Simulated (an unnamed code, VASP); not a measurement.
AgCl in VASP and in the unnamed code

File INCAR:

```
ALGO = Normal
EDIFF = 1E-6
ENCUT = 520
GGA = PS
ISIF = 2
ISMEAR = -1
LASPH = True
LCHARG = True
LELF = True
LREAL = False
LVHAR = True
LWAVE = False
NBANDS = 26
NELM = 100
PREC = Accurate
SIGMA = 0.03
```

KPOINTS

```
k-points
0
Gamma
  9 9 8
```

Contents of POSCAR:

```
AgCl
1.0
    1.8833001946     -5.5933949522      0.0000000000
    1.8833001946      5.5933949522      0.0000000000
    0.0000000000      0.0000000000      3.9500251097
Ag Cl
2 2
Direct
    0.3965554000      0.6034446000      0.7500000000
    0.6034446000      0.3965554000      0.2500000000
    0.8654487300      0.1345512700      0.2500000000
    0.1345512700      0.8654487300      0.7500000000
```

Input for the unnamed code:

```yaml
crystal:
  lattice:
    - [1.8833001946, -5.5933949522, 0.0]
    - [1.8833001946, 5.5933949522, 0.0]
    - [0.0, 0.0, 3.9500251097]
  atoms:
    - { symbol: Ag, position: [0.3965554, 0.6034446, 0.75] }
    - { symbol: Ag, position: [0.6034446, 0.3965554, 0.25] }
    - { symbol: Cl, position: [0.86544873, 0.13455127, 0.25] }
    - { symbol: Cl, position: [0.13455127, 0.86544873, 0.75] }
kpoints:
  mp_grid: { grid: [9, 9, 8] }
  band_path:
    path:
      - [0.0, 0.0, 0.0]
      - [-0.5, 0.5, 0.0]
      - [-0.2783418463, 0.7216581537, 0.0]
      - [0.2783418463, 0.2783418463, 0.0]
      - [0.0, 0.0, 0.0]
      - [0.0, 0.0, 0.5]
      - [0.2783418463, 0.2783418463, 0.5]
      - [-0.2783418463, 0.7216581537, 0.5]
      - [-0.5, 0.5, 0.5]
    npoints: 5
scf:
  occupations: { method: fermi_dirac, width: 0.03 }
hamiltonian:
  xc: pbesol
  pseudopotentials: { kind: all_electron, lapw: { basis_error: 0.001 } }
output:
  forces: true
  stress: true
  eigenvalues: true
```

Change from the starting cell: volume scaled by 1.02.

Alike in both runs: task single point; functional PBEsol; k mesh 9 × 9 × 8; occupations fermi-dirac, width 0.03 eV; no spin polarisation.

|  | VASP | unnamed code |
| --- | --- | --- |
| version | VASP 6.6.1 | unnamed code |
| potentials or method | VASP PAW PBE potentials, release 64 (Ag, Cl), cutoff 520 eV | all-electron LAPW, scalar-relativistic |

```tsv
	VASP	unnamed code	unnamed code less VASP
pressure (GPa)	-3.9	-3.8	+0.09
traceless stress, the component that is largest in VASP (GPa)	0.82	0.79	-0.031
rms of the force components (eV/Å)	0.018	0.017	-0.0018
```

VASP's potentials were made for PBE, not for PBEsol. Atom by atom the forces differ by 0.002 eV/Å (rms over components). The unnamed code ran all-electron here, and VASP with PAW potentials.

Time and hardware:

- unnamed code: 91 s of wall time on 1 thread of an Arm Neoverse V2, started by `dft run input.yaml --threads 1 --pin off --max-ram 6144MiB --backend cpu --events-out ev --progress --plain --runs-dir out`.

Each run was timed once on a shared host, so it is rough. A time includes anything else that the run computed. The unnamed code was a development build. These times show the scale of the cost.
